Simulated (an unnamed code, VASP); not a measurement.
## Two plane-wave programs on CuMo

Contents of INCAR:

```
ALGO = Fast
EDIFF = 1E-6
EDIFFG = -0.04
ENCUT = 600
GGA = PE
IBRION = 2
ISIF = 3
ISMEAR = 0
LASPH = True
LCHARG = False
LREAL = False
LWAVE = False
NELM = 100
NSW = 90
PREC = Accurate
SIGMA = 0.1
```

Contents of KPOINTS:

```
k-points
0
Gamma
  6 6 6
```

The input POSCAR:

```
CuMo
1.0
    3.0893707500      0.0000000000      0.0000000000
   -1.5446853700      2.6754735500      0.0000000000
    0.0000000000      0.0000000000      3.0132134300
Cu Mo
1 1
Direct
    0.6666666700      0.3333333300      0.5000000000
    0.0000000000      0.0000000000      0.0000000000
```

Input for the unnamed code:

```yaml
crystal:
  lattice:
    - [3.08937075, 0.0, 0.0]
    - [-1.54468537, 2.67547355, 0.0]
    - [0.0, 0.0, 3.01321343]
  atoms:
    - { symbol: Cu, position: [0.66666667, 0.33333333, 0.5] }
    - { symbol: Mo, position: [0.0, 0.0, 0.0] }
basis:
  ecutwfc: 420
kpoints:
  mp_grid: { grid: [6, 6, 6] }
hamiltonian:
  xc: pbe
scf:
  occupations: { method: gaussian, width: 0.1 }
  lower_state_search: "off"
output:
  forces: true
  stress: true
  eigenvalues: true
relax:
  adjacent_minimum: "off"
  f_tol: 0.04
  max_steps: 70
  cell: { stress_tol: 0.4 }
```

Change from the starting cell: species swapped into the WC type (P-6m2, No. 187).

Alike in both runs: task relaxation of cell and atoms; functional PBE; k mesh 6 × 6 × 6; occupations gaussian, width 0.1 eV; no spin polarisation.

|  | VASP | unnamed code |
| --- | --- | --- |
| version | VASP 6.6.1 | unnamed code |
| potentials or method | VASP PAW PBE potentials, release 64 (Cu, Mo_sv) | scalar-relativistic, plane waves, PAW |
| plane-wave cutoff (eV) | 600 | 420 |
| valence electrons in the cell | 25 | 33 |

VASP gave:

* gap on the k mesh at the Fermi level, each at its own relaxed structure (eV): none
* relaxed volume (Å³/atom): 14.11
* relaxed length of the cell vector where the two differ most in proportion (Å): 4.529

Which values does the unnamed code return?

gap on the k mesh at the Fermi level, each at its own relaxed structure (eV): none; relaxed volume (Å³/atom): 14.14; relaxed length of the cell vector where the two differ most in proportion (Å): 4.551.

A gap of «none» marks a metal or a gap that the smearing closes. VASP's potentials hold 25 valence electrons a cell and the unnamed code's 33, so a difference there can come from the potentials and not from the codes.

The k mesh is coarse, so the values compare programs but aren't converged.

Cost of the runs:

|  | unnamed code | VASP |
| --- | --- | --- |
| wall time | 30 s | not given |
| run on | 1 thread | 1 core |
| processor | Arm Neoverse V2 | AMD EPYC 7R13 |
| launch command | `dft run input.yaml --threads 1 --pin off --max-ram 2560MiB --backend cpu --events-out ev --progress --plain --runs-dir out` | `mpirun -np 1 vasp_std > vasp.out` |

Each run was timed once on a shared host, so it is rough. The unnamed code's time covers its whole relaxation, of 19 steps. The unnamed code was a development build. These times show the scale of the cost.
